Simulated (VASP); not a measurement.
# Cu (Cmcm) in VASP: a series of runs

Cu is run at these levels: PBE; tasks: single point.

All numbers are computed with VASP 6.6.1; they aren't measurements. Logs are shortened: lines on timing, memory, paths and dates and some standing lists are left out, and cuts for length are marked.

## Step 1: The cell of the first run

Symmetry: Cmcm, No. 63, orthorhombic system. Conventional cell: a = 2.750 Å, b = 8.505 Å, c = 2.514 Å, α = 90.00°, β = 90.00°, γ = 90.00°. Within 3.3 Å of Cu (site symmetry m2m) lie 10 Cu at 2.51 to 2.75 Å.

## Step 2: Single point, PBE (normal strain along x +0.1100, normal strain along y +0.0550)

Contents of INCAR:

```
SYSTEM = Cu
PREC = Accurate
ENCUT = 520
EDIFF = 1E-6
ISMEAR = 0
SIGMA = 0.15
LREAL = .FALSE.
LASPH = .TRUE.
NELM = 80
ALGO = Fast
ISIF = 2
LWAVE = .FALSE.
LCHARG = .TRUE.
GGA = PE
LELF = .TRUE.
LVHAR = .TRUE.
NBANDS = 18
```

Contents of KPOINTS:

```
regular mesh
0
G
  18 18 18
  0 0 0
```

Contents of POSCAR:

```
Cu
1.0
    1.3748918369     -4.2525847608      0.0000000000
    1.3748918369      4.2525847608      0.0000000000
    0.0000000000      0.0000000000      2.5142119659
Cu
2
Direct
    0.1340351705      0.8659648295      0.2500000000
    0.8659648295      0.1340351705      0.7500000000
```

Potentials or basis: VASP PAW PBE potentials, release 64 (Cu).

Command:

```console
> cat potpaw_PBE.64/Cu/POTCAR > POTCAR
> mpirun -np 1 vasp_std > vasp.out
```

OUTCAR:

```text
SYSTEM = Cu
   PREC = Accurate
   ENCUT = 520
   EDIFF = 1E-6
   ISMEAR = 0
   LREAL = .FALSE.
   LASPH = .TRUE.
   NELM = 80
   ISIF = 2
   GGA = PE

 ion  position               nearest neighbor table
   1  0.134  0.866  0.250-   2 2.60   2 2.60   2 2.71   2 2.71   2 2.71   2 2.71
   2  0.866  0.134  0.750-   1 2.60   1 2.60   1 2.71   1 2.71   1 2.71   1 2.71

  LATTYP: Found a base centered orthorhombic cell.
 ALAT       =     2.7497836738
 B/A-ratio  =     3.0930322275
 C/A-ratio  =     0.9143308217

  Lattice vectors:

 A1 = (   1.3748918369,  -4.2525847608,   0.0000000000)
 A2 = (   1.3748918369,   4.2525847608,   0.0000000000)
 A3 = (   0.0000000000,   0.0000000000,   2.5142119659)

Analysis of symmetry for initial positions (statically):
=====================================================================
 Subroutine PRICEL returns:
 Original cell was already a primitive cell.

 Routine SETGRP: Setting up the symmetry group for a
 base centered orthorhombic supercell.

 Subroutine GETGRP returns: Found  8 space group operations
 (whereof  4 operations were pure point group operations)
 out of a pool of  8 trial point group operations.

The static configuration has the point symmetry C_2h.
 The point group associated with its full space group is D_2h.

Analysis of symmetry for dynamics (positions and initial velocities):
=====================================================================
 Subroutine PRICEL returns:
 Original cell was already a primitive cell.

 Routine SETGRP: Setting up the symmetry group for a
 base centered orthorhombic supercell.

 Subroutine GETGRP returns: Found  8 space group operations
 (whereof  4 operations were pure point group operations)
 out of a pool of  8 trial point group operations.

The dynamic configuration has the point symmetry C_2h.
 The point group associated with its full space group is D_2h.

 Subroutine INISYM returns: Found  8 space group operations
 (whereof  4 operations are pure point group operations),
 and found     1 'primitive' translations

----------------------------------------------------------------------------------------

                                     Primitive cell

  volume of cell :      29.4004

  direct lattice vectors                    reciprocal lattice vectors
     1.374891837 -4.252584761  0.000000000     0.363664971 -0.117575552  0.000000000
     1.374891837  4.252584761  0.000000000     0.363664971  0.117575552  0.000000000
     0.000000000  0.000000000  2.514211966     0.000000000  0.000000000  0.397738939

  length of vectors
     4.469318148  4.469318148  2.514211966     0.382199191  0.382199191  0.397738939

  position of ions in fractional coordinates (direct lattice)
     0.134035170  0.865964830  0.250000000
     0.865964830  0.134035170  0.750000000

  ion indices of the primitive-cell ions
   primitive index   ion index
                 1           1
                 2           2

----------------------------------------------------------------------------------------

 KPOINTS: regular mesh

Automatic generation of k-mesh.
 Grid dimensions read from file:
 generate k-points for:   18   18   18

 Generating k-lattice:

  Cartesian coordinates                     Fractional coordinates (reciprocal lattice)
     0.020203610 -0.006531975  0.000000000     0.055555556 -0.000000000  0.000000000
     0.020203610  0.006531975  0.000000000    -0.000000000  0.055555556  0.000000000
     0.000000000  0.000000000  0.022096608     0.000000000  0.000000000  0.055555556

  Length of vectors
     0.021233288  0.021233288  0.022096608

  Shift w.r.t. Gamma in fractional coordinates (k-lattice)
     0.000000000  0.000000000  0.000000000

 Subroutine IBZKPT returns following result:
 ===========================================

 Found    910 irreducible k-points:

 Following reciprocal coordinates:
            Coordinates               Weight
  0.000000  0.000000  0.000000      1.000000
  0.055556 -0.000000  0.000000      4.000000
  0.111111 -0.000000  0.000000      4.000000
  0.166667 -0.000000  0.000000      4.000000
  0.222222 -0.000000  0.000000      4.000000
  0.277778 -0.000000  0.000000      4.000000
[... 16 lines left out ...]
 -0.277778  0.055556  0.000000      4.000000
 -0.222222  0.055556  0.000000      4.000000
 [... further k-points ...]
   k-points           NKPTS =    910   k-points in BZ     NKDIM =    910   number of bands    NBANDS=     18
   number of dos      NEDOS =    301   number of ions     NIONS =      2
   total plane-waves  NPLWV =  25920
   dimension x,y,z NGX =    36 NGY =   36 NGZ =   20
   dimension x,y,z NGXF=    72 NGYF=   72 NGZF=   40
   ions per type =               2
   NGX,Y,Z   is equivalent  to a cutoff of  13.39, 13.39, 13.22 a.u.
   NGXF,Y,Z  is equivalent  to a cutoff of  26.78, 26.78, 26.45 a.u.
 SYSTEM =  Cu
   PREC   = accura    normal or accurate (medium, high low for compatibility)
   ISTART =      0    job   : 0-new  1-cont  2-samecut
   ICHARG =      2    charge: 1-file 2-atom 10-const
   ISPIN  =      1    spin polarized calculation?
   LNONCOLLINEAR =      F non collinear calculations
   LSORBIT =      F    spin-orbit coupling
   LASPH  =      T    aspherical Exc in radial PAW
   ENCUT  =  520.0 eV  38.22 Ry    6.18 a.u.   8.31  8.31  4.67*2*pi/ulx,y,z
   NELM   =     80;   NELMIN=  2; NELMDL= -5     # of ELM steps
   EDIFF  = 0.1E-05   stopping-criterion for ELM
   LREAL  =      F    real-space projection
   EDIFFG = 0.1E-04   stopping-criterion for IOM
   NSW    =      0    number of steps for IOM
   IBRION =     -1    ionic relax: 0-MD 1-quasi-New 2-CG
   NFREE  =      0    steps in history (QN), initial steepest desc. (CG)
   ISIF   =      2    stress and relaxation
   ISYM   =      2    0-nonsym 1-usesym 2-fastsym
   POTIM  = 0.5000    time-step for ionic-motion
   TEBEG  =    0.0;   TEEND  =   0.0 temperature during run
   PSTRESS=    0.0 pullay stress
   NELECT =      22.0000    total number of electrons
   NUPDOWN=      -1.0000    fix difference up-down
   EMIN   =  10.00;   EMAX   =-10.00  energy-range for DOS
   EFERMI =   0.00;   METHOD = LEGACY
   ISMEAR =     0;   SIGMA  =   0.15  broadening in eV -4-tet -1-fermi 0-gaus
   EFERMI_NEDOS =   21; number of points for ismear=-14 and -15
   IALGO  =     68    algorithm
   IMIX   =      4    mixing-type and parameters
     AMIX     =   0.40;   BMIX     =  1.00
     AMIX_MAG =   1.60;   BMIX_MAG =  1.00
  volume/ion in A,a.u.               =      14.70        99.20
  Fermi-wavevector in a.u.,A,eV,Ry     =   1.486271  2.808644 30.055279  2.209001
  Thomas-Fermi vector in A             =   2.599578
   LORBIT       =      0    0 simple, 1 ext, 2 COOP (PROOUT), +10 PAW based schemes
   GGA     = PE    functional components
   LHFCALC =     F    Hartree Fock is set to
   AEXX    =    0.0000 exact exchange contribution
   IVDW    =     0    specifies the selected vdW correction
   LEPSILON=     F    determine dielectric tensor
   LRPA    =     F    only Hartree local field effects (RPA)
 non-spin polarized calculation
 RMM-DIIS sequential band-by-band and
 Gauss-broadening in eV      SIGMA  =   0.15
  energy-cutoff  :      520.00
  volume of cell :       29.40
 maximum number of plane-waves:       813
 NGX is ok and might be reduce to    36

 number of electron      22.0000003 magnetization

 Free energy of the ion-electron system (eV)
  ---------------------------------------------------
  ext. energy  EPLUGINS =         0.00000000
  ---------------------------------------------------
  free energy    TOTEN  =        -6.94038080 eV

  energy without entropy =       -6.93372766  energy(sigma->0) =       -6.93705423

 E-fermi :   5.1928     XC(G=0): -11.4549

 val. band max:        5.1911586401   @ k =   0.4444   0.0556   0.1667
 cond. band min:       5.1971788931   @ k =  -0.3889   0.1111   0.0000
 fundamental gap:      0.0060202530
 Fermi energy:         5.1927817003

 k-point     1 :       0.0000    0.0000    0.0000
  band No.  band energies     occupation
      1      -2.6813      2.00000
      2       1.1102      2.00000
      3       1.8867      2.00000
      4       2.1698      2.00000
      5       2.7075      2.00000
      6       2.8469      2.00000
[... 10 lines left out ...]
     17      22.2304      0.00000
     18      22.4866      0.00000

 k-point     2 :       0.0556   -0.0000    0.0000
  band No.  band energies     occupation
      1      -2.6125      2.00000
      2       1.1285      2.00000
      3       1.9064      2.00000
      4       2.1840      2.00000
      5       2.7098      2.00000
      6       2.8522      2.00000
[... 10 lines left out ...]
     17      23.1538      0.00000
     18      23.7343      0.00000

 k-point     3 :       0.1111   -0.0000    0.0000
  band No.  band energies     occupation
      1      -2.4080      2.00000
      2       1.1792      2.00000
      3       1.9618      2.00000
      4       2.2250      2.00000
      5       2.7192      2.00000
      6       2.8676      2.00000
[... 10 lines left out ...]
     17      24.5381      0.00000
     18      25.7036      0.00000

 k-point     4 :       0.1667   -0.0000    0.0000
  band No.  band energies     occupation
      1      -2.0733      2.00000
      2       1.2511      2.00000
      3       2.0402      2.00000
      4       2.2809      2.00000
      5       2.6998      2.00000
      6       2.7469      2.00000
[... 375 lines left out ...]
      4       2.1800      2.00000
      5       2.4478      2.00000
      6       2.9572      2.00000
[... 10 lines left out ...]
     17      23.4568      0.00000
     18      25.9651      0.00000

 k-point    23 :      -0.2778    0.0556    0.0000
  band No.  band energies     occupation
      1      -1.4961      2.00000
      2       1.3024      2.00000
      3       2.0780      2.00000
      4       2.2889      2.00000
      5       2.4697      2.00000
      6       2.8347      2.00000
[... 10 lines left out ...]
     17      25.2874      0.00000
     18      25.7345      0.00000

 k-point    24 :      -0.2222    0.0556    0.0000
  band No.  band energies     occupation
      1      -1.9707      2.00000
      2       1.2316      2.00000
      3       1.9929      2.00000
      4       2.3015      2.00000
      5       2.6075      2.00000
      6       2.7502      2.00000
[... 10 lines left out ...]
     17      25.2138      0.00000
     18      27.0581      0.00000

 [... further k-points ...]

------------------------ aborting loop because EDIFF is reached ----------------------------------------

  FORCE on cell =-STRESS in cart. coord.  units (eV):
  Direction    XX          YY          ZZ          XY          YZ          ZX
  --------------------------------------------------------------------------------------
  -------------------------------------------------------------------------------------
  Total       -2.9603129     -2.2537429     -1.0820945      0.0000000      0.0000000      0.0000000
  in kB     -161.3224487   -122.8178699    -58.9688093      0.0000000      0.0000000      0.0000000
  external PRESSURE =    -114.3697093 kB  Pullay stress =       0.0000000 kB

 VOLUME and BASIS-vectors are now :
 -----------------------------------------------------------------------------
  energy-cutoff  :      520.00
  volume of cell :       29.40
      direct lattice vectors                 reciprocal lattice vectors
     1.374891837 -4.252584761  0.000000000     0.363664971 -0.117575552  0.000000000
     1.374891837  4.252584761  0.000000000     0.363664971  0.117575552  0.000000000
     0.000000000  0.000000000  2.514211966     0.000000000  0.000000000  0.397738939

 POSITION                                       TOTAL-FORCE (eV/Angst)
 -----------------------------------------------------------------------------------
      1.37489      3.11259      0.62855         0.000000     -0.214002     -0.000000
      1.37489     -3.11259      1.88566         0.000000      0.214002      0.000000
 -----------------------------------------------------------------------------------
    total drift:                                0.000000     -0.000000     -0.000000

  FREE ENERGIE OF THE ION-ELECTRON SYSTEM (eV)
  ---------------------------------------------------
  free  energy   TOTEN  =        -6.9403808030 eV

  energy  without entropy=       -6.9337276554  energy(sigma->0) =       -6.93705423
```

Run time: 4.5 min. Hardware: 1 thread of Intel Xeon 6975P-C (Granite Rapids), shared host; peak memory 0.48 GiB.

What came out:

| Property | Result |
| --- | --- |
| Free energy | -6.9404 eV |
| Pressure | -11.4 GPa |
| Largest force | 0.214 eV/Å |
| Band gap on the k mesh | zero (bands 11 and 12 overlap by 5.09 eV) |

Forces in eV/Å, atoms in the order of the input:
```
Cu   0.000 -0.214  0.000
Cu   0.000  0.214  0.000
```

Levels at points of the mesh, in eV from the Fermi level:
| k point | band 9 | band 10 | band 11 | band 12 | band 13 | band 14 |
| --- | --- | --- | --- | --- | --- | --- |
| (0.00, 0.00, 0.00) | -1.65 | -1.55 | -1.34 | 0.31 | 3.78 | 13.83 |
| (0.50, 0.00, 0.00) | -1.74 | -1.47 | -0.76 | 0.27 | 1.84 | 5.08 |
| (0.50, 0.50, 0.00) | -1.85 | -1.72 | -1.48 | -1.46 | 11.46 | 11.96 |
| (0.00, 0.00, 0.50) | -1.64 | -1.64 | 0.32 | 0.32 | 7.78 | 7.78 |
| (0.50, 0.00, 0.50) | -1.25 | -1.25 | 3.36 | 3.36 | 6.57 | 6.57 |
| (0.50, 0.50, 0.50) | -1.36 | -1.36 | -0.03 | -0.03 | 3.53 | 3.53 |

Caveat: the cell differs from its parent crystal (normal strain along x +0.1100, normal strain along y +0.0550); the stress differs along the axes, from -16 to -6 GPa.

(Continued in part 2 of 3.)
